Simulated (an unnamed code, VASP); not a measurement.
SnO2: VASP beside the unnamed code

```xyz
6
Lattice="4.7687 0.0000 0.0000 0.0000 4.7701 0.0000 0.0000 0.0000 3.2762" Properties=species:S:1:pos:R:3 pbc="T T T"
Sn    2.3843    2.3850    1.6381
Sn    0.0000    0.0000    0.0000
O     1.4640    1.4649    0.0000
O     3.8483    0.9202    1.6381
O     0.9203    3.8499    1.6381
O     3.3047    3.3052    0.0000
```

Alike in both runs: task single point; functional PBEsol; k mesh 6 × 6 × 8; occupations gaussian, width 0.02 eV; no spin polarisation.

|  | VASP | unnamed code |
| --- | --- | --- |
| version | VASP 6.6.1 | unnamed code |
| potentials or method | VASP PAW PBE potentials, release 64 (Sn_d, O) | scalar-relativistic, plane waves, PAW |
| plane-wave cutoff (eV) | 600 | 420 |
| valence electrons in the cell | 52 | 52 |

|  | VASP | unnamed code | unnamed code less VASP |
| --- | --- | --- | --- |
| gap on the k mesh at the Fermi level (eV) | 0.64 | 0.64 | +0.006 |
| pressure (GPa) | -4.0 | -4.3 | -0.38 |
| traceless stress, the component that is largest in VASP (GPa) | -3.04 | -3.22 | -0.174 |
| rms of the force components (eV/Å) | 0.005 | 0.000 | -0.0048 |

VASP's potentials were made for PBE, not for PBEsol. Atom by atom the forces differ by 0.005 eV/Å (rms over components).

Time and hardware:

|  | VASP | unnamed code |
| --- | --- | --- |
| wall time | not given | 8 s |
| run on | 1 core | 1 thread |
| processor | virtual AMD Turin | Arm Neoverse V2 |
| launch command | `mpirun -np 1 vasp_std > vasp.out` | `dft run input.yaml --threads 1 --pin off --max-ram 2560MiB --backend cpu --events-out ev --progress --plain --runs-dir out` |

Each time is that of a single run on a shared host, so it is rough. A time includes anything else that the run computed. The unnamed code was a development build.
